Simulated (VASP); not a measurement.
# Na (Fm-3m) in VASP: further runs

The runs below take Na through single point, relaxation of cell and atoms, with PBEsol.

All numbers are computed with VASP 6.6.1; they aren't measurements. Logs are shortened: lines on timing, memory, paths and dates and some standing lists are left out, and cuts for length are marked.

## Step 1: The cell of the first run

Symmetry: Fm-3m, No. 225, cubic system. The conventional cell has a = 3.798 Å, b = 3.798 Å, c = 3.798 Å, α = 90.00°, β = 90.00°, γ = 90.00°. Na (site symmetry m-3m) has 12 Na at 2.69 Å within 3.5 Å.

This isn't the form of Na at room conditions, which is bcc.

## Step 2: Single point, PBEsol

Input file INCAR:

```
PREC = Accurate ; ENCUT = 500
EDIFF = 1E-6 ; ISMEAR = 0
SIGMA = 0.1 ; LREAL = F
LASPH = T ; NELM = 120
ALGO = Normal ; ISIF = 2
LWAVE = F ; LCHARG = T
GGA = PS ; LELF = T
LVHAR = T ; NBANDS = 10
GGA_COMPAT = F
```

Input file KPOINTS:

```
regular mesh
0
Gamma
  32 32 32
```

Input file POSCAR:

```
Na
1.0
    0.0000000000      1.8992029401      1.8992029401
    1.8992029401      0.0000000000      1.8992029401
    1.8992029401      1.8992029401      0.0000000000
Na
1
Direct
    0.0000000000      0.0000000000      0.0000000000
```

Potentials or basis: VASP PAW PBE potentials, release 64 (Na_pv).

Command:

```console
> cat potpaw_PBE.64/Na_pv/POTCAR > POTCAR
> mpirun -np 1 vasp_std > vasp.out
```

OUTCAR:

```text
PREC = Accurate
   ENCUT = 500
   EDIFF = 1E-6
   ISMEAR = 0
   LREAL = F
   LASPH = T
   NELM = 120
   ISIF = 2
   GGA = PS

 ion  position               nearest neighbor table
   1  0.000  0.000  0.000-

  LATTYP: Found a face centered cubic cell.
 ALAT       =     3.7984058802

  Lattice vectors:

 A1 = (   0.0000000000,   1.8992029401,   1.8992029401)
 A2 = (   1.8992029401,   0.0000000000,   1.8992029401)
 A3 = (   1.8992029401,   1.8992029401,   0.0000000000)

Analysis of symmetry for initial positions (statically):
=====================================================================
 Subroutine PRICEL returns:
 Original cell was already a primitive cell.

 Routine SETGRP: Setting up the symmetry group for a
 face centered cubic supercell.

 Subroutine GETGRP returns: Found 48 space group operations
 (whereof 48 operations were pure point group operations)
 out of a pool of 48 trial point group operations.

The static configuration has the point symmetry O_h .

Analysis of symmetry for dynamics (positions and initial velocities):
=====================================================================
 Subroutine PRICEL returns:
 Original cell was already a primitive cell.

 Routine SETGRP: Setting up the symmetry group for a
 face centered cubic supercell.

 Subroutine GETGRP returns: Found 48 space group operations
 (whereof 48 operations were pure point group operations)
 out of a pool of 48 trial point group operations.

The dynamic configuration has the point symmetry O_h .

 Subroutine INISYM returns: Found 48 space group operations
 (whereof 48 operations are pure point group operations),
 and found     1 'primitive' translations

----------------------------------------------------------------------------------------

                                     Primitive cell

  volume of cell :      13.7007

  direct lattice vectors                    reciprocal lattice vectors
     0.000000000  1.899202940  1.899202940    -0.263268337  0.263268337  0.263268337
     1.899202940  0.000000000  1.899202940     0.263268337 -0.263268337  0.263268337
     1.899202940  1.899202940  0.000000000     0.263268337  0.263268337 -0.263268337

  length of vectors
     2.685878556  2.685878556  2.685878556     0.455994136  0.455994136  0.455994136

  position of ions in fractional coordinates (direct lattice)
     0.000000000  0.000000000  0.000000000

  ion indices of the primitive-cell ions
   primitive index   ion index
                 1           1

----------------------------------------------------------------------------------------

 KPOINTS: regular mesh

Automatic generation of k-mesh.
 Grid dimensions read from file:
 generate k-points for:   32   32   32

 Generating k-lattice:

  Cartesian coordinates                     Fractional coordinates (reciprocal lattice)
    -0.008227136  0.008227136  0.008227136     0.031250000  0.000000000  0.000000000
     0.008227136 -0.008227136  0.008227136     0.000000000  0.031250000  0.000000000
     0.008227136  0.008227136 -0.008227136     0.000000000  0.000000000  0.031250000

  Length of vectors
     0.014249817  0.014249817  0.014249817

  Shift w.r.t. Gamma in fractional coordinates (k-lattice)
     0.000000000  0.000000000  0.000000000

 Subroutine IBZKPT returns following result:
 ===========================================

 Found    897 irreducible k-points:

 Following reciprocal coordinates:
            Coordinates               Weight
  0.000000  0.000000  0.000000      1.000000
  0.031250  0.000000  0.000000      8.000000
  0.062500  0.000000  0.000000      8.000000
  0.093750  0.000000  0.000000      8.000000
  0.125000  0.000000  0.000000      8.000000
  0.156250  0.000000  0.000000      8.000000
[... 16 lines left out ...]
  0.187500  0.031250  0.000000     24.000000
  0.218750  0.031250  0.000000     24.000000
 [... further k-points ...]
   k-points           NKPTS =    897   k-points in BZ     NKDIM =    897   number of bands    NBANDS=     10
   number of dos      NEDOS =    301   number of ions     NIONS =      1
   total plane-waves  NPLWV =   8000
   dimension x,y,z NGX =    20 NGY =   20 NGZ =   20
   dimension x,y,z NGXF=    40 NGYF=   40 NGZF=   40
   ions per type =               1
   NGX,Y,Z   is equivalent  to a cutoff of  12.38, 12.38, 12.38 a.u.
   NGXF,Y,Z  is equivalent  to a cutoff of  24.76, 24.76, 24.76 a.u.
 SYSTEM =  unknown system
   PREC   = accura    normal or accurate (medium, high low for compatibility)
   ISTART =      0    job   : 0-new  1-cont  2-samecut
   ICHARG =      2    charge: 1-file 2-atom 10-const
   ISPIN  =      1    spin polarized calculation?
   LNONCOLLINEAR =      F non collinear calculations
   LSORBIT =      F    spin-orbit coupling
   LASPH  =      T    aspherical Exc in radial PAW
   ENCUT  =  500.0 eV  36.75 Ry    6.06 a.u.   4.90  4.90  4.90*2*pi/ulx,y,z
   NELM   =    120;   NELMIN=  2; NELMDL= -5     # of ELM steps
   EDIFF  = 0.1E-05   stopping-criterion for ELM
   LREAL  =      F    real-space projection
   EDIFFG = 0.1E-04   stopping-criterion for IOM
   NSW    =      0    number of steps for IOM
   IBRION =     -1    ionic relax: 0-MD 1-quasi-New 2-CG
   NFREE  =      0    steps in history (QN), initial steepest desc. (CG)
   ISIF   =      2    stress and relaxation
   ISYM   =      2    0-nonsym 1-usesym 2-fastsym
   POTIM  = 0.5000    time-step for ionic-motion
   TEBEG  =    0.0;   TEEND  =   0.0 temperature during run
   PSTRESS=    0.0 pullay stress
   NELECT =       7.0000    total number of electrons
   NUPDOWN=      -1.0000    fix difference up-down
   EMIN   =  10.00;   EMAX   =-10.00  energy-range for DOS
   EFERMI =   0.00;   METHOD = LEGACY
   ISMEAR =     0;   SIGMA  =   0.10  broadening in eV -4-tet -1-fermi 0-gaus
   EFERMI_NEDOS =   21; number of points for ismear=-14 and -15
   IALGO  =     38    algorithm
   IMIX   =      4    mixing-type and parameters
     AMIX     =   0.40;   BMIX     =  1.00
     AMIX_MAG =   1.60;   BMIX_MAG =  1.00
  volume/ion in A,a.u.               =      13.70        92.46
  Fermi-wavevector in a.u.,A,eV,Ry     =   1.308758  2.473195 23.304718  1.712848
  Thomas-Fermi vector in A             =   2.439403
   LORBIT       =      0    0 simple, 1 ext, 2 COOP (PROOUT), +10 PAW based schemes
   GGA     = PS    functional components
   LHFCALC =     F    Hartree Fock is set to
   AEXX    =    0.0000 exact exchange contribution
   IVDW    =     0    specifies the selected vdW correction
   LEPSILON=     F    determine dielectric tensor
   LRPA    =     F    only Hartree local field effects (RPA)
 non-spin polarized calculation
 Gauss-broadening in eV      SIGMA  =   0.10
  energy-cutoff  :      500.00
  volume of cell :       13.70
 maximum number of plane-waves:       360
   NGX =  9   NGY =  9   NGZ =  9

 number of electron       6.9999993 magnetization

 Free energy of the ion-electron system (eV)
  ---------------------------------------------------
  ext. energy  EPLUGINS =         0.00000000
  ---------------------------------------------------
  free energy    TOTEN  =         0.12580518 eV

  energy without entropy =        0.12704978  energy(sigma->0) =        0.12642748

 E-fermi :   5.5716     XC(G=0):  -9.9116

 val. band max:        5.5350565899   @ k =   0.5000   0.1250   0.0625
 cond. band min:       5.5821358014   @ k =   0.4063   0.3750   0.0000
 fundamental gap:      0.0470792115
 Fermi energy:         5.5716460342

 k-point     1 :       0.0000    0.0000    0.0000
  band No.  band energies     occupation
      1     -19.6780      2.00000
      2     -19.6780      2.00000
      3     -19.6780      2.00000
      4      -0.6216      2.00000
      5      23.8230      0.00000
      6      23.8230      0.00000
      7      23.8230      0.00000
      8      26.1655      0.00000
      9      29.9220      0.00000
     10      29.9220      0.00000

 k-point     2 :       0.0312    0.0000    0.0000
  band No.  band energies     occupation
      1     -19.6860      2.00000
      2     -19.6788      2.00000
      3     -19.6788      2.00000
      4      -0.5867      2.00000
      5      23.2715      0.00000
      6      23.8128      0.00000
      7      23.8128      0.00000
      8      26.6078      0.00000
      9      29.8130      0.00000
     10      29.8433      0.00000

 k-point     3 :       0.0625    0.0000    0.0000
  band No.  band energies     occupation
      1     -19.7096      2.00000
      2     -19.6812      2.00000
      3     -19.6812      2.00000
      4      -0.4822      2.00000
      5      22.1877      0.00000
      6      23.7812      0.00000
      7      23.7812      0.00000
      8      27.2395      0.00000
      9      29.6395      0.00000
     10      29.6529      0.00000

 k-point     4 :       0.0938    0.0000    0.0000
  band No.  band energies     occupation
      1     -19.7477      2.00000
      2     -19.6850      2.00000
      3     -19.6850      2.00000
      4      -0.3094      2.00000
      5      20.9755      0.00000
      6      23.7251      0.00000
      7      23.7251      0.00000
      8      27.3793      0.00000
      9      29.3744      0.00000
     10      29.3744      0.00000
[... 222 lines left out ...]
 k-point    22 :       0.1562    0.0312    0.0000
  band No.  band energies     occupation
      1     -19.8408      2.00000
      2     -19.7005      2.00000
      3     -19.6929      2.00000
      4       0.1543      2.00000
      5      18.8979      0.00000
      6      23.1723      0.00000
      7      23.6135      0.00000
      8      27.0614      0.00000
      9      28.0534      0.00000
     10      29.7708      0.00000

 k-point    23 :       0.1875    0.0312    0.0000
  band No.  band energies     occupation
      1     -19.9069      2.00000
      2     -19.7081      2.00000
      3     -19.6993      2.00000
      4       0.4974      2.00000
      5      17.6825      0.00000
      6      23.0138      0.00000
      7      23.4443      0.00000
      8      26.7430      0.00000
      9      27.8130      0.00000
     10      29.5571      0.00000

 k-point    24 :       0.2188    0.0312    0.0000
  band No.  band energies     occupation
      1     -19.9787      2.00000
      2     -19.7162      2.00000
      3     -19.7066      2.00000
      4       0.8989      2.00000
      5      16.4892      0.00000
      6      22.8479      0.00000
      7      23.2200      0.00000
      8      26.4415      0.00000
      9      27.6499      0.00000
     10      29.3611      0.00000

 [... further k-points ...]

------------------------ aborting loop because EDIFF is reached ----------------------------------------

  FORCE on cell =-STRESS in cart. coord.  units (eV):
  Direction    XX          YY          ZZ          XY          YZ          ZX
  --------------------------------------------------------------------------------------
  -------------------------------------------------------------------------------------
  Total        4.0919424      4.0919424      4.0919424      0.0000000      0.0000000      0.0000000
  in kB      478.5154670    478.5154670    478.5154670      0.0000000      0.0000000      0.0000000
  external PRESSURE =     478.5154670 kB  Pullay stress =       0.0000000 kB

 VOLUME and BASIS-vectors are now :
 -----------------------------------------------------------------------------
  energy-cutoff  :      500.00
  volume of cell :       13.70
      direct lattice vectors                 reciprocal lattice vectors
     0.000000000  1.899202940  1.899202940    -0.263268337  0.263268337  0.263268337
     1.899202940  0.000000000  1.899202940     0.263268337 -0.263268337  0.263268337
     1.899202940  1.899202940  0.000000000     0.263268337  0.263268337 -0.263268337

 POSITION                                       TOTAL-FORCE (eV/Angst)
 -----------------------------------------------------------------------------------
      0.00000      0.00000      0.00000         0.000000      0.000000      0.000000
 -----------------------------------------------------------------------------------
    total drift:                                0.000000      0.000000      0.000000

  FREE ENERGIE OF THE ION-ELECTRON SYSTEM (eV)
  ---------------------------------------------------
  free  energy   TOTEN  =         0.1258051824 eV

  energy  without entropy=        0.1270497826  energy(sigma->0) =        0.12642748
```

Wall time 1.9 min (1 thread of Intel Xeon (Emerald Rapids), shared host); peak memory 0.2 GiB.

Results:

```
Free energy            : 0.1258 eV
Pressure               : 47.9 GPa
Band gap on the k mesh : zero (an odd number of electrons rules out a gap without spin polarisation)
```

Caveat: the cell stands under pressure; the PAW data sets were made with another functional, which shifts forces and pressure a little.

## Step 3: Single point, PBEsol

This run uses another cell than the first one, of 8.24 Å³/atom.

Input file INCAR:

```
PREC     = Accurate       # precision mode
ENCUT    = 500            # plane-wave cutoff, eV
EDIFF    = 1E-6           # SCF threshold, eV
ISMEAR   = 0              # smearing method
SIGMA    = 0.1            # smearing width, eV
LREAL    = F              # projectors in reciprocal space
LASPH    = T              # aspherical terms in the spheres
NELM     = 120            # most SCF steps
ALGO     = Normal         # electronic algorithm
ISIF     = 2              # what is computed and relaxed
LWAVE    = F              # write WAVECAR
LCHARG   = F              # write CHGCAR
GGA      = PS             # functional
NBANDS   = 10             # bands
GGA_COMPAT= F
```

Input file KPOINTS:

```
Automatic mesh
0
Gamma
  32 32 32
```

Input file POSCAR:

```
Na
1.0
    0.0000000000      1.6029819592      1.6029819592
    1.6029819592      0.0000000000      1.6029819592
    1.6029819592      1.6029819592      0.0000000000
Na
1
Direct
    0.0000000000      0.0000000000      0.0000000000
```

Potentials or basis: VASP PAW PBE potentials, release 64 (Na_pv).

Command:

```console
> cat potpaw_PBE.64/Na_pv/POTCAR > POTCAR
> mpirun -np 1 vasp_std > vasp.out
```

Wall time 45 s (1 thread of Intel Xeon (Emerald Rapids), shared host); peak memory 0.17 GiB.

Results (log left out):

| Property | Result |
| --- | --- |
| Free energy | 3.6120 eV |
| Pressure | 201.8 GPa |
| Band gap on the k mesh | zero (an odd number of electrons rules out a gap without spin polarisation) |

Levels at points of the mesh, in eV from the Fermi level:
```csv
k point,band 1,band 2,band 3,band 4,band 5,band 6,band 7,band 8
"(0.00, 0.00, 0.00)",-27.32,-27.32,-27.32,-8.18,22.25,22.25,22.25,25.67
"(0.50, 0.00, 0.00)",-29.88,-27.57,-27.57,1.31,2.13,19.66,19.66,23.48
"(0.50, 0.50, 0.00)",-29.59,-28.08,-28.08,2.03,5.25,9.28,19.18,19.18
```

Caveat: the cell stands under pressure; the PAW data sets were made with another functional, which shifts forces and pressure a little.

## Step 4: Relaxation of cell and atoms, PBEsol, target pressure 400 GPa, at which the enthalpy is minimised

This run uses another cell than the first one, of 7.07 Å³/atom.

Input file INCAR:

```
PREC = Accurate ; ENCUT = 500
EDIFF = 1E-7 ; ISMEAR = 0
SIGMA = 0.1 ; LREAL = False
LASPH = True ; NELM = 120
ALGO = Normal ; ISIF = 3
LWAVE = False ; LCHARG = False
GGA = PS ; IBRION = 2
NSW = 70 ; EDIFFG = -0.004
PSTRESS = 4000.0 ; GGA_COMPAT = False
NELMIN = 4
```

Input file KPOINTS:

```
regular mesh
0
Gamma
  32 32 32
```

Input file POSCAR:

```
Na
1.0
    0.0000000000      1.5235206093      1.5235206093
    1.5235206093      0.0000000000      1.5235206093
    1.5235206093      1.5235206093      0.0000000000
Na
1
Direct
    0.0000000000      0.0000000000      0.0000000000
```

Command:

```console
> cat potpaw_PBE.64/Na_pv/POTCAR > POTCAR
> mpirun -np 1 vasp_std > vasp.out
```

Run time: 74 s. Hardware: 1 thread of Intel Xeon (Emerald Rapids), shared host; peak memory 0.14 GiB.

The run converged. Its results:

* Free energy: 6.9646 eV
* Relaxed volume: 6.36 Å³/atom
* Relaxed cell: a = 2.080 Å, b = 2.080 Å, c = 2.080 Å, α = 60.00°, β = 60.00°, γ = 60.00°
* Space group after relaxing (to 0.1 Å): Fm-3m (No. 225)
* Energy change on relaxing (the run minimises the enthalpy): +1548.9 meV/atom
* Ionic steps: 5
* Pressure after relaxing: 400.0 GPa
* Band gap on the k mesh: zero (an odd number of electrons rules out a gap without spin polarisation)

The path:
| step | energy change (eV) | largest force (eV/Å) | pressure (GPa) | volume (Å³) |
| --- | --- | --- | --- | --- |
| 1 | 0.0000 | 0.0000 | 302.97 | 7.07 |
| 2 | 16.3976 | 0.0000 | 1686.93 | 3.53 |
| 3 | 1.1504 | 0.0000 | 374.27 | 6.53 |
| 4 | 1.4578 | 0.0000 | 394.07 | 6.40 |
| 5 | 1.5489 | 0.0000 | 400.00 | 6.36 |

Final structure:
```
Na
1.0
     0.00000    1.47058    1.47058
     1.47058    0.00000    1.47058
     1.47058    1.47058    0.00000
Na
1
Cartesian
  0.0000 0.0000 0.0000
```

Levels at points of the mesh, in eV from the Fermi level:
```tsv
k point	band 1	band 2	band 3	band 4	band 5	band 6	band 7
(0.00, 0.00, 0.00)	-29.14	-29.14	-29.14	-8.98	24.12	24.12	24.12
(0.50, 0.00, 0.00)	-33.48	-29.54	-29.54	1.80	1.97	21.06	25.78
(0.50, 0.50, 0.00)	-32.95	-30.40	-30.40	0.73	6.55	8.70	22.36
```

Caveat: the cell is relaxed towards a set pressure, so the run minimises the enthalpy, not the energy; atoms lie so close that the PAW spheres overlap strongly, which falsifies energies and pressures; the PAW data sets were made with another functional, which shifts forces and pressure a little.

## Step 5: Summary

```csv
task,cell,gap on the mesh (eV),pressure (GPa)
single point,"a = 2.686 Å, angles 60.0°, 1 atom",none,47.9
single point,"a = 2.267 Å, angles 60.0°, 1 atom",none,201.8
relaxation of cell and atoms,"relaxed to 400 GPa from a = 2.155 Å, angles 60.0°, 1 atom",none,400.0
```

Alike in all rows: level PBEsol; potentials or basis VASP PAW PBE potentials, release 64 (Na_pv); no spin polarisation; k mesh 32 × 32 × 32; cutoff (eV) 500; smearing gaussian 0.1 eV.

Caveats: the PAW data sets were made with another functional, which shifts forces and pressure a little; the cell stands under pressure (at least some runs); the cell is relaxed towards a set pressure, so the run minimises the enthalpy, not the energy (at least some runs); atoms lie so close that the PAW spheres overlap strongly, which falsifies energies and pressures (at least some runs).

Total energies depend on the potentials used, so only differences within one code and one set of settings carry meaning.

The gap in the log of VASP goes by the Fermi energy; the results here count the filled bands.